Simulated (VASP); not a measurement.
Runs of VASP 6.6.1 on Ag. The structure is that of space group Pm-3m (No. 221), or close to it. The cells are those of the table. This isn't the form of Ag at room conditions, which is fcc.

```tsv
task	cell	k mesh	gap on the mesh (eV)	pressure (GPa)	relaxed volume (Å³/atom)
relaxation of cell and atoms	relaxed from a = 3.185 Å, 1 atom	6 × 6 × 6	none	-0.2	(a)
single point	a = 2.753 Å, 1 atom	6 × 6 × 6	none	-0.1	-
relaxation of cell and atoms	relaxed from a = 2.753 Å, 1 atom	12 × 12 × 12	none	-0.2	20.86
single point	a = 3.185 Å, 1 atom	6 × 6 × 6	none	-8.3	-
single point	a = 2.753 Å, 1 atom	12 × 12 × 12	none	-0.2	-
```

Alike in all rows: level PBE; potentials or basis VASP PAW PBE potentials, release 64 (Ag); no spin polarisation; cutoff (eV) 500; smearing gaussian 0.1 eV.

Q: Fill in the values left out.

A: (a) 20.90.

Caveats: some runs use coarse meshes; the volume moved by over 15 % at a fixed basis, so the end points are rough (at least some runs); the cell stands under tension (at least some runs).

A k mesh can miss the band edges, and the runs leave out spin-orbit coupling on Ag.

A gap of «none» marks levels without a gap at the run's occupations.

Wall time of the runs: PBE single point (3 runs), 4.6 to 13 s each; PBE cell relaxation (2 runs), 10 to 19 s each. They ran on one MPI rank of AMD EPYC 7R13 (Zen 3). Launch command: `mpirun -np 1 vasp_std > vasp.out`. Each time covers all that its run computed. The hosts were shared with other jobs.
